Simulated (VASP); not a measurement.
Here is a VASP 6.6.1 calculation.

INCAR

```
SYSTEM = Si2Ni
PREC = Accurate ; ENCUT = 600
EDIFF = 1E-6 ; ISMEAR = 1
SIGMA = 0.1 ; LREAL = .False.
LASPH = .True. ; NELM = 120
ALGO = Normal ; ISIF = 2
LWAVE = .False. ; LCHARG = .True.
GGA = PE ; LELF = .True.
LVHAR = .True. ; NBANDS = 16
GGA_COMPAT = .False.
```

File KPOINTS:

```
Automatic mesh
0
Gamma
  12 12 12
  0 0 0
```

POSCAR

```
Si2Ni
1.0
    0.0000000000      2.7214382175      2.7214382175
    2.7214382175      0.0000000000      2.7214382175
    2.7214382175      2.7214382175      0.0000000000
Si Ni
2 1
Direct
    0.2500000000      0.2500000000      0.2500000000
    0.7500000000      0.7500000000      0.7500000000
    0.0000000000      0.0000000000      0.0000000000
```

Potentials or basis: VASP PAW PBE potentials, release 64 (Si, Ni).

Launch:

```bash
$ cat potpaw_PBE.64/Si/POTCAR potpaw_PBE.64/Ni/POTCAR > POTCAR
$ mpirun -np 1 vasp_std > vasp.out
```

(1) What does it give for the pressure?

(2) What does it give for the band gap on the k mesh?

## Answers

(1) -0.1 GPa.

(2) zero (bands 9 and 10 overlap by 2.14 eV).

A run of the PBE single point behind this (3 atoms in its input) needed 39 s on one MPI rank of Intel Xeon 8481C. The host was shared, so the time is rough.
